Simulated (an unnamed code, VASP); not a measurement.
**Two plane-wave programs on Ta4H3**

```
Ta H
1.0
     4.29773    0.00000    0.00000
     0.00000    4.29773    0.00000
     0.00000    0.00000    4.29773
Ta H
4 3
Direct
  0.00000 0.00000 0.00000
  0.00000 0.50000 0.50000
  0.50000 0.00000 0.50000
  0.50000 0.50000 0.00000
  0.50000 0.00000 0.00000
  0.00000 0.50000 0.00000
  0.00000 0.00000 0.50000
```

Alike in both runs: functional PBE; k mesh 4 × 4 × 4; occupations gaussian, width 0.2 eV; no spin polarisation.

The unnamed code relaxed the structure, and its values are those at the end. VASP's run is a single point on that final structure, the one shown.

|  | VASP | unnamed code |
| --- | --- | --- |
| version | VASP 6.6.1 | unnamed code |
| potentials or method | VASP PAW PBE potentials, release 64 (Ta_pv, H) | scalar-relativistic, plane waves, PAW |
| plane-wave cutoff (eV) | 500 | 420 |
| valence electrons in the cell | 47 | 55 |

```csv
,VASP,unnamed code,unnamed code less VASP
gap on the k mesh at the Fermi level (eV),none,none,-
pressure (GPa),0.0,-0.1,-0.06
```

A gap of «none» marks a metal or a gap that the smearing closes. With one functional, cell and mesh, what is left measures potentials, basis and numerics. VASP's potentials hold 47 valence electrons a cell and the unnamed code's 55, so a difference there can come from the potentials and not from the codes.

The k mesh is coarse, so the values compare programs but aren't converged. Spin-orbit coupling is off throughout.

Time and hardware:

- unnamed code: 9.3 s of wall time on 1 thread of an Intel Xeon Platinum 8488C (Sapphire Rapids), started by `dft run input.yaml --threads 1 --pin off --max-ram 2560MiB --backend cpu --events-out ev --progress --plain --runs-dir out`.

Each time is that of a single run on a shared host, so it is rough. The unnamed code's time covers its whole relaxation, of 5 steps. The unnamed code was a development build. These times show the scale of the cost.
